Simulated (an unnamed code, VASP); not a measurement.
**Pb: VASP beside the unnamed code**

File INCAR:

```
SYSTEM = Pb
PREC = Accurate
ENCUT = 520
EDIFF = 1E-6
ISMEAR = -1
SIGMA = 0.05
LREAL = .False.
LASPH = .True.
NELM = 150
ALGO = Normal
ISIF = 2
LWAVE = .False.
LCHARG = .False.
MAGMOM = 0 0 0
LORBIT = 11
LSORBIT = .True.
GGA_COMPAT = .False.
LORBMOM = .True.
GGA = CA
NBANDS = 25
```

KPOINTS

```
Automatic mesh
0
Gamma
  9 9 9
  0 0 0
```

Contents of POSCAR:

```
Pb
1.0
    0.0000000000      2.5075897876      2.5075897876
    2.5075897876      0.0000000000      2.5075897876
    2.5075897876      2.5075897876      0.0000000000
Pb
1
Direct
    0.0000000000      0.0000000000      0.0000000000
```

Contents of input.yaml:

```yaml
crystal:
  lattice:
    - [0.0, 2.5075897876, 2.5075897876]
    - [2.5075897876, 0.0, 2.5075897876]
    - [2.5075897876, 2.5075897876, 0.0]
  atoms:
    - { symbol: Pb, position: [0.0, 0.0, 0.0] }
hamiltonian:
  xc: lda
  pseudopotentials: { kind: paw_fr }
magnetization:
  noncollinear: true
  spin_orbit: true
kpoints:
  mp_grid: { grid: [9, 9, 9] }
scf:
  occupations: { method: fermi_dirac, width: 0.05 }
output:
  forces: true
  stress: true
  eigenvalues: true
```

Alike in both runs: task single point; functional LDA; k mesh 9 × 9 × 9; occupations fermi-dirac, width 0.05 eV; non-collinear spin, spin-orbit coupling.

|  | VASP | unnamed code |
| --- | --- | --- |
| version | VASP 6.6.1 | unnamed code |
| potentials or method | VASP PAW LDA potentials, release 64 (Pb_d) | unnamed-code PAW |
| plane-wave cutoff (eV) | 520 | 420 |
| valence electrons in the cell | 14 | 14 |

```tsv
	VASP	unnamed code	unnamed code less VASP
pressure (GPa)	-3.6	-3.7	-0.07
```

LDA's correlation is that of Perdew and Zunger in VASP and of Perdew and Wang (1992) in the unnamed code.

Run times:

|  | VASP | unnamed code |
| --- | --- | --- |
| wall time | not given | 2 s |
| run on | 1 core | 2 threads |
| processor | AMD EPYC 9R45 (Zen 5) | Arm Neoverse V1 |
| launch command | `mpirun -np 1 vasp_ncl > vasp.out` | `dft run input.yaml --threads 2 --pin off --max-ram 5120MiB --backend cpu --events-out ev --progress --plain --runs-dir out` |

Each run was timed once on a shared host, so it is rough. A run may also have computed things that aren't shown. The unnamed code was a development build. These times show the scale of the cost.
